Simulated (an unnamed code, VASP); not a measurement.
# One calculation of TaN, two programs

File INCAR:

```
PREC     = Accurate       # precision mode
ENCUT    = 520            # plane-wave cutoff, eV
EDIFF    = 1E-8           # SCF threshold, eV
ISMEAR   = -1             # smearing method
SIGMA    = 0.15           # smearing width, eV
LREAL    = F              # projectors in reciprocal space
LASPH    = T              # aspherical terms in the spheres
NELM     = 120            # most SCF steps
ALGO     = Normal         # electronic algorithm
ISIF     = 2              # what is computed and relaxed
LWAVE    = F              # write WAVECAR
LCHARG   = F              # write CHGCAR
GGA      = PS             # functional
LEFG     = T            
NBANDS   = 16             # bands
GGA_COMPAT= F
```

The input KPOINTS:

```
Automatic mesh
0
Gamma
  18 18 14
```

File POSCAR:

```
TaN
1.0
    2.9242701624      0.0000000000      0.0000000000
   -1.4621350812      2.5324922482      0.0000000000
    0.0000000000      0.0000000000      2.8701686366
Ta N
1 1
Direct
    0.3333333333      0.6666666667      0.5000000000
    0.0000000000      0.0000000000      0.0000000000
```

Input for the unnamed code:

```yaml
crystal:
  lattice:
    - [2.9242701624, 0.0, 0.0]
    - [-1.4621350812, 2.5324922482, 0.0]
    - [0.0, 0.0, 2.8701686366]
  atoms:
    - { symbol: Ta, position: [0.3333333333, 0.6666666667, 0.5] }
    - { symbol: "N", position: [0.0, 0.0, 0.0] }
basis:
  ecutwfc: 420
kpoints:
  mp_grid: { grid: [18, 18, 14] }
hamiltonian:
  xc: pbesol
scf:
  occupations: { method: fermi_dirac, width: 0.15 }
output:
  forces: true
  stress: true
  eigenvalues: true
  efg: {}
checkpoint:
  read: start.run
  write: ck
  compress: false
  write_wavefunctions: false
  write_every: 100000
```

Alike in both runs: task electric field gradients; functional PBEsol; k mesh 18 × 18 × 14; occupations fermi-dirac, width 0.15 eV; no spin polarisation.

```csv
,VASP,unnamed code
version,VASP 6.6.1,unnamed code
potentials or method,"VASP PAW PBE potentials, release 64 (Ta_sv_GW, N)","scalar-relativistic, plane waves, PAW"
plane-wave cutoff (eV),520,420
valence electrons in the cell,18,18
```

VASP gave:

```
gap on the k mesh at the Fermi level (eV)            : none
size of Vzz on the site where it differs most (V/Å²) : 30.8
```

What did the unnamed code give for the same quantities?

gap on the k mesh at the Fermi level (eV): none; size of Vzz on the site where it differs most (V/Å²): 48.3.

VASP's potentials were made for PBE, not for PBEsol. A gap of «none» marks a metal or a gap that the smearing closes.

Spin-orbit coupling is off throughout.

Run times:

- unnamed code: 4 s of wall time on 1 thread (processor not recorded), started by `dft run input.yaml --threads 1 --pin off --max-ram 2560MiB --backend cpu --events-out ev --progress --plain --runs-dir out`.

Each time is that of a single run on a host shared with other jobs, which can slow it. A time includes anything else that the run computed. The unnamed code was a development build.
